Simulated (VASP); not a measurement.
Runs of VASP 6.6.1 on NaH. Symmetry: Fm-3m, No. 225, cubic system. The conventional cell has a = 4.795 Å, b = 4.795 Å, c = 4.795 Å, α = 90.00°, β = 90.00°, γ = 90.00°. Na (site symmetry m-3m) has 6 H at 2.40 Å within 3.2 Å. H (site symmetry m-3m) has 6 Na at 2.40 Å within 3.2 Å. 

```csv
level,k mesh,grid for exact exchange (PRECFOCK),share of exact exchange,screening parameter,gap on the mesh (eV),pressure (GPa)
PBE,6 × 6 × 6,-,-,-,3.85,0.5
PBE-based screened hybrid with 5 % exact exchange,4 × 4 × 4,Normal,0.05,0.5 1/Å,3.90,0.5
HSE06,4 × 4 × 4,Normal,0.25,0.2079 1/Å,(c),0.2
PBE-based global hybrid with 50 % exact exchange,4 × 4 × 4,Normal,0.5,-,7.46,(b)
PBE-based global hybrid with 5 % exact exchange,4 × 4 × 4,Normal,0.05,-,(a),0.4
```

Alike in all rows: task single point; potentials or basis VASP PAW PBE potentials, release 64 (Na_pv, H); no spin polarisation; cell as given; cutoff (eV) 520; smearing gaussian 0.01 eV.

Task: Estimate the missing entries.

Result: (a) 4.16; (b) -0.3; (c) 4.85.

Caveats: some runs use coarse meshes; the structure was generated, so it needn't be the stable form of NaH; the PAW data sets were made with another functional, which shifts forces and pressure a little (at least some runs).

A k mesh can miss the band edges.

Timing: 5 timed runs behind this (inputs of 2 atoms) needed 4 to 44 s of wall time each (median 28 s), on one MPI rank of Intel Xeon Platinum 8488C (Sapphire Rapids). Of these: PBE single point, 4 s; HSE06 single point, 44 s. Launch command: `mpirun -np 1 vasp_std > vasp.out`. The times give a sense of scale, and aren't a controlled comparison. The hosts were shared, so the times are rough.
